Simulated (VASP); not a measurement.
Crystal: TaN.

```xyz
2
Lattice="2.9380 0.0000 0.0000 -1.4690 2.5444 0.0000 0.0000 0.0000 2.8830" Properties=species:S:1:pos:R:3 pbc="T T T"
Ta    0.0000    1.6963    1.4415
N     0.0000    0.0000    0.0000
```

Base run:

| Item | Value |
| --- | --- |
| Program | VASP 6.6.1 |
| Functional | LDA |
| Potentials or basis | VASP PAW LDA potentials, release 64 (Ta_pv, N) |
| Cutoff | 600 eV |
| k mesh | 7 × 7 × 7 |
| Occupations | gaussian, width 0.05 eV |
| Spin | collinear spin |
| Starting moments | [0.8, -0.02] μB |
| Fixed moment | 1.5 μB |
| Hubbard terms | Ta d U = 7.0 eV |

Its results: pressure 28.6 GPa; net moment 1.50 μB per cell.

Task: After a change of settings the same cell gave: pressure 13.5 GPa; net moment 0.00 μB per cell. Which change was it?
A. fixed moment from 1.5 μB to none; moments at the start from [0.8, -0.02] to [2.0, 0.0]
B. fixed moment from 1.5 μB to 1.8 μB; moments at the start from [0.8, -0.02] to [0.96, -0.01]
C. fixed moment from 1.5 μB to 2.2 μB; moments at the start from [0.8, -0.02] to [1.11, 0.12]

Result: A.

Caveats: the cell stands under pressure; the total moment is fixed, so each spin has its own Fermi level and the state may be an excited one (at least some runs).

Run times: 4 timed runs behind this (LDA+U single point; inputs of 2 atoms) needed 18 to 26 s of wall time each, on one MPI rank of Intel Xeon 8481C. Launch command: `mpirun -np 1 vasp_std > vasp.out`. The hosts were shared, so the times are rough.
